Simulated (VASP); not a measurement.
A run of VASP 6.6.1 is set up as follows.

Contents of INCAR:

```
PREC = Accurate
ENCUT = 600
EDIFF = 1E-8
ISMEAR = 0
SIGMA = 0.01
LREAL = False
LASPH = True
NELM = 60
ALGO = Normal
ISIF = 3
LWAVE = False
LCHARG = False
GGA = CA
IBRION = 6
NFREE = 2
POTIM = 0.015
NSW = 1
```

Contents of KPOINTS:

```
Automatic mesh
0
Gamma
  12 12 12
```

File POSCAR:

```
GaN
1.0
    0.0000000000      2.1723378685      2.1723378685
    2.1723378685      0.0000000000      2.1723378685
    2.1723378685      2.1723378685      0.0000000000
Ga N
1 1
Direct
    0.0000000000      0.0000000000      0.0000000000
    0.7500000000      0.7500000000      0.7500000000
```

Potentials or basis: VASP PAW LDA potentials, release 64 (Ga_d, N).

Command:

```console
$ cat potpaw_LDA.64/Ga_d/POTCAR potpaw_LDA.64/N/POTCAR > POTCAR
$ mpirun -np 1 vasp_std > vasp.out
```

Predict the elastic constants C11, C12, C44.

358, 242, 168 GPa.

Predict the Voigt bulk modulus.

281 GPa.

Predict the highest phonon frequency at Γ, LO-TO splitting left out.

622 cm⁻¹.

Elastic tensor in Voigt notation (GPa, in the Cartesian axes of the cell as first typed):
```
358 242 242   0   0   0
242 358 242   0   0   0
242 242 358   0   0   0
  0   0   0 168   0   0
  0   0   0   0 168   0
  0   0   0   0   0 168
```

Pressure term: the cell is under a pressure of 19.3 GPa, the mean of the first three numbers on OUTCAR's first "in kB" line. By the convention of its IBRION = 6 tables, VASP leaves the pressure out of the nine constants of the upper-left block (C11, C12, …, C33). The slopes of stress against strain, which give the moduli and decide stability, include it. So 19.3 GPa was added to those nine, and the others, such as C44, are unchanged. That makes C11 358 GPa in place of 339, and the Voigt bulk modulus 281 GPa in place of 261.

Caveat: the cell is under stress, which shifts elastic constants.

Timing: a run of the LDA elastic-constant calculation behind this (2 atoms in its input) needed 13 min on one MPI rank of Intel Xeon. The host was shared with other jobs.
